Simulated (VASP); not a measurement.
# Ti (Fd-3m) in VASP: a series of runs, part 3 of 3

VASP 6.6.1. Earlier steps stand in the parts before.

## (6) Electric field gradients, PBE (volume scaled by 1.06)

The input, INCAR:

```
SYSTEM = Ti
ALGO = Normal
EDIFF = 1E-8
ENCUT = 520
GGA = PE
ISIF = 2
ISMEAR = -1
LASPH = .True.
LCHARG = .False.
LEFG = .True.
LREAL = .False.
LWAVE = .False.
NBANDS = 19
NELM = 60
PREC = Accurate
SIGMA = 0.05
```

The input, KPOINTS:

```
k-points
0
Gamma
  11 11 11
  0 0 0
```

The input, POSCAR:

```
Ti
1.0
    0.0000000000      2.8952245164      2.8952245164
    2.8952245164      0.0000000000      2.8952245164
    2.8952245164      2.8952245164      0.0000000000
Ti
2
Direct
    0.0000000000      0.0000000000      0.0000000000
    0.2500000000      0.2500000000      0.2500000000
```

Potentials or basis: VASP PAW PBE potentials, release 64 (Ti_sv).

Run with:

```
$ cat potpaw_PBE.64/Ti_sv/POTCAR > POTCAR
$ mpirun -np 1 vasp_std > vasp.out
```

OUTCAR:

```text
SYSTEM = Ti
   EDIFF = 1E-8
   ENCUT = 520
   GGA = PE
   ISIF = 2
   ISMEAR = -1
   LASPH = .True.
   LREAL = .False.
   NELM = 60
   PREC = Accurate

 ion  position               nearest neighbor table
   1  0.000  0.000  0.000-   2 2.51   2 2.51   2 2.51   2 2.51
   2  0.250  0.250  0.250-   1 2.51   1 2.51   1 2.51   1 2.51

  LATTYP: Found a face centered cubic cell.
 ALAT       =     5.7904490328

  Lattice vectors:

 A1 = (   0.0000000000,   2.8952245164,   2.8952245164)
 A2 = (   2.8952245164,   0.0000000000,   2.8952245164)
 A3 = (   2.8952245164,   2.8952245164,   0.0000000000)

Analysis of symmetry for initial positions (statically):
=====================================================================
 Subroutine PRICEL returns:
 Original cell was already a primitive cell.

 Routine SETGRP: Setting up the symmetry group for a
 face centered cubic supercell.

 Subroutine GETGRP returns: Found 48 space group operations
 (whereof 24 operations were pure point group operations)
 out of a pool of 48 trial point group operations.

The static configuration has the point symmetry T_d .
 The point group associated with its full space group is O_h .

Analysis of symmetry for dynamics (positions and initial velocities):
=====================================================================
 Subroutine PRICEL returns:
 Original cell was already a primitive cell.

 Routine SETGRP: Setting up the symmetry group for a
 face centered cubic supercell.

 Subroutine GETGRP returns: Found 48 space group operations
 (whereof 24 operations were pure point group operations)
 out of a pool of 48 trial point group operations.

The dynamic configuration has the point symmetry T_d .
 The point group associated with its full space group is O_h .

 Subroutine INISYM returns: Found 48 space group operations
 (whereof 24 operations are pure point group operations),
 and found     1 'primitive' translations

----------------------------------------------------------------------------------------

                                     Primitive cell

  volume of cell :      48.5374

  direct lattice vectors                    reciprocal lattice vectors
     0.000000000  2.895224516  2.895224516    -0.172698178  0.172698178  0.172698178
     2.895224516  0.000000000  2.895224516     0.172698178 -0.172698178  0.172698178
     2.895224516  2.895224516  0.000000000     0.172698178  0.172698178 -0.172698178

  length of vectors
     4.094465777  4.094465777  4.094465777     0.299122019  0.299122019  0.299122019

  position of ions in fractional coordinates (direct lattice)
     0.000000000  0.000000000  0.000000000
     0.250000000  0.250000000  0.250000000

  ion indices of the primitive-cell ions
   primitive index   ion index
                 1           1
                 2           2

----------------------------------------------------------------------------------------

 KPOINTS: k-points

Automatic generation of k-mesh.
 Grid dimensions read from file:
 generate k-points for:   11   11   11

[... 64 lines left out ...]
   LREAL  =      F    real-space projection
   EDIFFG = 0.1E-06   stopping-criterion for IOM
   NSW    =      0    number of steps for IOM
   IBRION =     -1    ionic relax: 0-MD 1-quasi-New 2-CG
   NFREE  =      0    steps in history (QN), initial steepest desc. (CG)
   ISIF   =      2    stress and relaxation
   ISYM   =      2    0-nonsym 1-usesym 2-fastsym
   POTIM  = 0.5000    time-step for ionic-motion
   TEBEG  =    0.0;   TEEND  =   0.0 temperature during run
   PSTRESS=    0.0 pullay stress
   NELECT =      24.0000    total number of electrons
   NUPDOWN=      -1.0000    fix difference up-down
   EMIN   =  10.00;   EMAX   =-10.00  energy-range for DOS
   EFERMI =   0.00;   METHOD = LEGACY
   ISMEAR =    -1;   SIGMA  =   0.05  broadening in eV -4-tet -1-fermi 0-gaus
   EFERMI_NEDOS =   21; number of points for ismear=-14 and -15
   IALGO  =     38    algorithm
   IMIX   =      4    mixing-type and parameters
     AMIX     =   0.40;   BMIX     =  1.00
     AMIX_MAG =   1.60;   BMIX_MAG =  1.00
  volume/ion in A,a.u.               =      24.27       163.77
  Fermi-wavevector in a.u.,A,eV,Ry     =   1.294552  2.446349 22.801543  1.675866
  Thomas-Fermi vector in A             =   2.426128
   LORBIT       =      0    0 simple, 1 ext, 2 COOP (PROOUT), +10 PAW based schemes
   GGA     = PE    functional components
   LHFCALC =     F    Hartree Fock is set to
   AEXX    =    0.0000 exact exchange contribution
   IVDW    =     0    specifies the selected vdW correction
   LEPSILON=     F    determine dielectric tensor
   LRPA    =     F    only Hartree local field effects (RPA)
 non-spin polarized calculation
  energy-cutoff  :      520.00
  volume of cell :       48.54
 maximum number of plane-waves:      1326
   NGX = 15   NGY = 15   NGZ = 15

 number of electron      23.9999990 magnetization

 Free energy of the ion-electron system (eV)
  ---------------------------------------------------
  ext. energy  EPLUGINS =         0.00000000
  ---------------------------------------------------
  free energy    TOTEN  =       -10.98074844 eV

  energy without entropy =      -10.91361749  energy(sigma->0) =      -10.94718296

 E-fermi :   4.8867     XC(G=0):  -9.7069

 val. band max:        4.8787263765   @ k =  -0.0909   0.0909   0.0000
 cond. band min:       4.8869608385   @ k =   0.3636   0.1818   0.0000
 fundamental gap:      0.0082344620
 Fermi energy:         4.8867445276

 k-point     1 :       0.0000    0.0000    0.0000
  band No.  band energies     occupation
      1     -51.8671      2.00000
      2     -51.4587      2.00000
      3     -28.2978      2.00000
      4     -28.2978      2.00000
      5     -28.2978      2.00000
      6     -27.6705      2.00000
[... 505 lines left out ...]
      6     -27.7190      2.00000
[... 11 lines left out ...]
     18       8.0220      0.00000
     19       8.6537      0.00000

 [... further k-points ...]
[... 5 lines left out ...]
  --------------------------------------------------------------------------------------
  -------------------------------------------------------------------------------------
  Total       -0.5587540     -0.5587540     -0.5587540     -0.0000000     -0.0000000      0.0000000
  in kB      -18.4439724    -18.4439724    -18.4439724     -0.0000000     -0.0000000      0.0000000
  external PRESSURE =     -18.4439724 kB  Pullay stress =       0.0000000 kB

 VOLUME and BASIS-vectors are now :
 -----------------------------------------------------------------------------
  energy-cutoff  :      520.00
  volume of cell :       48.54
      direct lattice vectors                 reciprocal lattice vectors
     0.000000000  2.895224516  2.895224516    -0.172698178  0.172698178  0.172698178
     2.895224516  0.000000000  2.895224516     0.172698178 -0.172698178  0.172698178
     2.895224516  2.895224516  0.000000000     0.172698178  0.172698178 -0.172698178

 POSITION                                       TOTAL-FORCE (eV/Angst)
 -----------------------------------------------------------------------------------
      0.00000      0.00000      0.00000        -0.000000     -0.000000     -0.000000
      1.44761      1.44761      1.44761         0.000000      0.000000      0.000000
 -----------------------------------------------------------------------------------
    total drift:                                0.000000      0.000000      0.000000

  FREE ENERGIE OF THE ION-ELECTRON SYSTEM (eV)
  ---------------------------------------------------
  free  energy   TOTEN  =       -10.9807484421 eV

  energy  without entropy=      -10.9136174872  energy(sigma->0) =      -10.94718296

 Electric field gradients (V/A^2)
---------------------------------------------------------------------
 ion       V_xx      V_yy      V_zz      V_xy      V_xz      V_yz
---------------------------------------------------------------------
   1      -0.000     0.000     0.000    -0.000    -0.000    -0.000
   2      -0.000     0.000     0.000    -0.000    -0.000    -0.000
---------------------------------------------------------------------

 Electric field gradients after diagonalization (V/A^2)
 (convention: |V_zz| > |V_xx| > |V_yy|)
----------------------------------------------------------------------
 ion       V_xx      V_yy      V_zz     asymmetry (V_yy - V_xx)/ V_zz
----------------------------------------------------------------------
   1       0.000     0.000    -0.001       0.000
   2       0.000     0.000    -0.001       0.000
----------------------------------------------------------------------

           NMR quadrupolar parameters

 Cq : quadrupolar parameter    Cq=e*Q*V_zz/h
 eta: asymmetry parameters     (V_yy - V_xx)/ V_zz
 Q  : nuclear electric quadrupole moment in mb (millibarn)
----------------------------------------------------------------------
 ion       Cq(MHz)       eta       Q (mb)
----------------------------------------------------------------------
   1      -0.000       0.000       1.000
   2      -0.000       0.000       1.000
----------------------------------------------------------------------
```

OSZICAR:

```text
N       E                     dE             d eps       ncg     rms          rms(c)
DAV:   1     0.266010891083E+03    0.26601E+03   -0.12616E+04  2128   0.144E+03
DAV:   2     0.136891004929E+02   -0.25232E+03   -0.24849E+03  2176   0.426E+02
DAV:   3    -0.106118152951E+02   -0.24301E+02   -0.23651E+02  4134   0.116E+02
DAV:   4    -0.118192977238E+02   -0.12075E+01   -0.12005E+01  2486   0.247E+01
DAV:   5    -0.118944957144E+02   -0.75198E-01   -0.75139E-01  3245   0.474E+00    0.819E+00
DAV:   6    -0.109109586529E+02    0.98354E+00   -0.76466E+00  2761   0.203E+01    0.255E+00
DAV:   7    -0.109441150805E+02   -0.33156E-01   -0.26549E-01  2831   0.417E+00    0.199E+00
DAV:   8    -0.109803330909E+02   -0.36218E-01   -0.18939E-01  2322   0.389E+00    0.930E-01
DAV:   9    -0.109805620609E+02   -0.22897E-03   -0.32543E-02  2344   0.164E+00    0.115E-01
DAV:  10    -0.109807565181E+02   -0.19446E-03   -0.23832E-03  3153   0.378E-01    0.765E-02
DAV:  11    -0.109807447965E+02    0.11722E-04   -0.29657E-04  2864   0.103E-01    0.260E-02
DAV:  12    -0.109807476172E+02   -0.28207E-05   -0.14274E-05  2580   0.317E-02    0.911E-03
DAV:  13    -0.109807486014E+02   -0.98419E-06   -0.22171E-06  2462   0.158E-02    0.755E-04
DAV:  14    -0.109807482963E+02    0.30508E-06   -0.21048E-07  2853   0.376E-03    0.154E-03
DAV:  15    -0.109807484496E+02   -0.15325E-06   -0.56352E-08  2221   0.286E-03    0.973E-05
DAV:  16    -0.109807484421E+02    0.74879E-08   -0.20157E-09  1244   0.451E-04
   1 F= -.10980748E+02 E0= -.10947183E+02  d E =-.671310E-01
```

stdout:

```text
POSCAR found type information on POSCAR Ti
 POSCAR found :  1 types and       2 ions
 scaLAPACK will be used
 LDA part: xc-table for (Slater+PW92), standard interpolation
 POSCAR, INCAR and KPOINTS ok, starting setup
 FFT: planning ... GRIDC
 FFT: planning ... GRID_SOFT
 FFT: planning ... GRID
 WAVECAR not read
 entering main loop
ion   1

ion   2
```

Wall time 40 s (1 thread of Intel Xeon Platinum 8488C (Sapphire Rapids), shared host); peak memory 0.19 GiB.

Results:

- Free energy: -10.9807 eV
- Pressure: -1.8 GPa
- Band gap on the k mesh: zero (band 12 reaches 4.92 eV, above the bottom of band 13 at 4.74 eV)

Caveat: without QUAD_EFG the Cq values of the log hold for a quadrupole moment of 1 mb, not for the nuclei.

## (7) The runs side by side

| cell | gap on the mesh (eV) | pressure (GPa) |
| --- | --- | --- |
| a = 3.934 Å, angles 60.0°, 2 atoms | none | 2.4 |
| a = 3.975 Å, angles 60.0°, 2 atoms | none | 1.2 |
| a = 4.016 Å, angles 60.0°, 2 atoms | none | 0.0 |
| a = 4.055 Å, angles 60.0°, 2 atoms | none | -1.0 |
| a = 4.094 Å, angles 60.0°, 2 atoms | none | -1.8 |

Alike in all rows: task electric field gradients; level PBE; potentials or basis VASP PAW PBE potentials, release 64 (Ti_sv); no spin polarisation; k mesh 11 × 11 × 11; cutoff (eV) 520; smearing fermi-dirac 0.05 eV.

Absolute energies hang on the potentials; compare differences alone.
